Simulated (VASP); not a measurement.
Here is a VASP 6.6.1 calculation.

Contents of INCAR:

```
PREC     = Accurate       # precision mode
ENCUT    = 520            # plane-wave cutoff, eV
EDIFF    = 1E-6           # SCF threshold, eV
ISMEAR   = 0              # smearing method
SIGMA    = 0.02           # smearing width, eV
LREAL    = Auto         
LASPH    = True           # aspherical terms in the spheres
NELM     = 100            # most SCF steps
ALGO     = Normal         # electronic algorithm
ISIF     = 2              # what is computed and relaxed
LWAVE    = False          # write WAVECAR
LCHARG   = False          # write CHGCAR
GGA      = PS             # functional
NBANDS   = 60             # bands
```

Contents of KPOINTS:

```
regular mesh
0
Gamma
  2 2 1
```

POSCAR

```
C19O2
1.0
    7.3980000000      0.0000000000      0.0000000000
   -3.6990000000      6.4068560000      0.0000000000
    0.0000000000      0.0000000000     13.0000000000
C O
19 2
Direct
    0.0016786382     -0.0124410475      0.0605727692
    0.2257262587      0.0989096680      0.0605780769
    0.0016789420      0.3209126286      0.0605075385
    0.2257214936      0.4322350932      0.0605572308
    0.0016732393      0.6542472626      0.0605929231
    0.2257322113      0.7655898619      0.0605747692
    0.3349504251     -0.0124457300      0.0605594615
    0.5589919528      0.0988917185      0.0605245385
    0.3349402389      0.3208693937      0.0605806154
    0.5589976224      0.4322185484      0.0605986154
    0.3349439548      0.6541993452      0.0605867692
    0.5590028902      0.7655272727      0.0605957692
    0.6682717568     -0.0124664890      0.0605116923
    0.8924092087      0.0989106045      0.0604804615
    0.6682757073      0.3208790708      0.0605356923
    0.8924010020      0.4322502332      0.0605346923
    0.6682872046      0.6542051203      0.0606049231
    0.8923922067      0.7655730049      0.0605895385
    0.7805321050      0.1365281193      0.3409588462
    0.5996121235      0.0650187861      0.3432103846
    0.9614621763      0.2080619574      0.3388220769
```

Potentials or basis: VASP PAW PBE potentials, release 64 (C, O).

Run with:

```sh
$ cat potpaw_PBE.64/C/POTCAR potpaw_PBE.64/O/POTCAR > POTCAR
$ mpirun -np 1 vasp_std > vasp.out
```

**Question.** What does it give for the band gap on the k mesh?

**Answer.** 0.15 eV, direct.

**Question.** Estimate the largest force.

**Answer.** 0.701 eV/Å.

Forces on the atoms (eV/Å):
```
C    0.004  0.005 -0.001
C    0.007 -0.004 -0.001
C    0.001  0.004 -0.005
C    0.001  0.002  0.003
C    0.001  0.011 -0.002
C   -0.001 -0.005  0.001
C    0.004  0.005  0.003
C    0.000 -0.010 -0.001
C   -0.001 -0.001 -0.002
C    0.000 -0.008  0.002
C    0.000  0.005 -0.001
C   -0.002 -0.004 -0.002
C    0.000  0.004  0.000
C   -0.007 -0.009  0.001
C    0.000  0.004 -0.001
C   -0.008 -0.005 -0.001
C   -0.006  0.011 -0.002
C   -0.001 -0.007  0.000
C    0.001  0.004 -0.004
O   -0.638 -0.275  0.024
O    0.645  0.275 -0.011
```

Caveat: the k points lie up to 0.49 Å⁻¹ apart; the PAW data sets were made with another functional, which shifts forces and pressure a little.

Time and hardware: the PBEsol single point behind this (21 atoms in its input) took 3.6 min of wall time on one MPI rank of Intel Xeon Platinum 8488C (Sapphire Rapids). The host was shared with other jobs, which can slow a run.
